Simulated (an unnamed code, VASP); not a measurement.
## GaP in VASP and in the unnamed code

The input INCAR:

```
SYSTEM = GaP
PREC = Accurate
ENCUT = 520
EDIFF = 1E-6
ISMEAR = 0
SIGMA = 0.05
LREAL = .FALSE.
LASPH = .TRUE.
NELM = 100
ALGO = Normal
ISIF = 2
LWAVE = .FALSE.
LCHARG = .FALSE.
GGA = CA
NBANDS = 26
```

Contents of KPOINTS:

```
Automatic mesh
0
G
  9 9 9
  0 0 0
```

Contents of POSCAR:

```
GaP
1.0
    1.8592833703      1.0734577543      6.5605433482
   -1.8592833703      1.0734577543      6.5605433482
    0.0000000000     -2.1469155087      6.5605433482
Ga P
2 2
Direct
    0.4359784395      0.4359784395      0.4359784395
    0.5640215605      0.5640215605      0.5640215605
    0.0580350955      0.0580350955      0.0580350955
    0.9419649045      0.9419649045      0.9419649045
```

Input for the unnamed code:

```yaml
crystal:
  lattice:
    - [1.8592833703, 1.0734577543, 6.5605433482]
    - [-1.8592833703, 1.0734577543, 6.5605433482]
    - [0.0, -2.1469155087, 6.5605433482]
  atoms:
    - { symbol: Ga, position: [0.4359784395, 0.4359784395, 0.4359784395] }
    - { symbol: Ga, position: [0.5640215605, 0.5640215605, 0.5640215605] }
    - { symbol: P, position: [0.0580350955, 0.0580350955, 0.0580350955] }
    - { symbol: P, position: [0.9419649045, 0.9419649045, 0.9419649045] }
basis:
  ecutwfc: 420
kpoints:
  mp_grid: { grid: [9, 9, 9] }
hamiltonian:
  xc: lda
  pseudopotentials: { kind: paw, paw: { folder: soft_1 } }
scf:
  occupations: { method: gaussian, width: 0.05 }
output:
  forces: true
  stress: true
  eigenvalues: true
  write_density: true
  write_potential: true
  elf: true
  volumetric_format: npy
```

Alike in both runs: task single point; functional LDA; k mesh 9 × 9 × 9; occupations gaussian, width 0.05 eV; no spin polarisation.

|  | VASP | unnamed code |
| --- | --- | --- |
| version | VASP 6.6.1 | unnamed code |
| potentials or method | VASP PAW LDA potentials, release 64 (Ga_d, P) | scalar-relativistic, plane waves, PAW |
| plane-wave cutoff (eV) | 520 | 420 |
| valence electrons in the cell | 36 | 36 |

```csv
,VASP,unnamed code,unnamed code less VASP
gap on the k mesh at the Fermi level (eV),0.52,0.52,-0.005
least direct gap on the mesh (eV),0.93,0.91,-0.021
pressure (GPa),0.2,0.1,-0.12
"traceless stress, the component that is largest in VASP (GPa)",-8.12,-8.06,+0.059
rms of the force components (eV/Å),0.308,0.296,-0.0117
```

The unnamed code warns that its potentials were made for another functional, while VASP's fit it. LDA's correlation is that of Perdew and Zunger in VASP and of Perdew and Wang (1992) in the unnamed code. Atom by atom the forces differ by 0.013 eV/Å (rms over components).

Time and hardware:

|  | VASP | unnamed code |
| --- | --- | --- |
| wall time | not given | 9.6 s |
| run on | 1 core | 1 thread |
| processor | AMD EPYC 9R45 (Zen 5) | Intel Xeon Platinum 8259CL (Skylake/Cascade Lake) |
| launch command | `mpirun -np 1 vasp_std > vasp.out` | `dft run input.yaml --threads 1 --pin off --max-ram 2048MiB --backend cpu --events-out ev --progress --plain --runs-dir out` |

Each time is that of a single run on a shared host, so it is rough. A time includes anything else that the run computed. The unnamed code was a development build.
